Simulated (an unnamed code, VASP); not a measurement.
EuO: VASP beside the unnamed code

```
Eu O
1.0
     0.00000    2.52383    2.52383
     2.52383    0.00000    2.52383
     2.52383    2.52383    0.00000
Eu O
1 1
Direct
  0.00000 0.00000 0.00000
  0.50000 0.50000 0.50000
```

Alike in both runs: task single point; functional r2SCAN; k mesh 12 × 12 × 12; occupations gaussian, width 0.05 eV; collinear spin.

|  | VASP | unnamed code |
| --- | --- | --- |
| version | VASP 6.6.1 | unnamed code |
| potentials or method | VASP PAW PBE potentials, release 64 (Eu, O) | scalar-relativistic, plane waves, PAW |
| plane-wave cutoff (eV) | 800 | 500 |
| valence electrons in the cell | 23 | 23 |

```tsv
	VASP	unnamed code	unnamed code less VASP
gap on the k mesh at the Fermi level (eV)	none	none	-
pressure (GPa)	-0.3	0.0	+0.27
net moment per atom (μB)	3.48	3.49	+0.006
size of the moment on the site where the two differ most (μB)	6.53	6.65	+0.126
```

VASP's potentials were made for PBE, not for r2SCAN. Site moments also hang on the region over which each program counts them. A gap of «none» marks a metal or a gap that the smearing closes. The functional is the same, so the differences come from potentials, cutoffs and numerics. The unnamed code's warnings: given moment on shells, stability check not made.

Spin-orbit coupling is off throughout.

Cost of the runs:

- unnamed code: 17 s of wall time on 2 threads of an Intel Xeon at 2.7 GHz, started by `dft run input.yaml --threads 2 --pin off --max-ram 5120MiB --backend cpu --events-out ev --progress --plain --runs-dir out`.

Each run was timed once on a host shared with other jobs, which can slow it. A run may also have computed things that aren't shown. The unnamed code was a development build. These times show the scale of the cost.
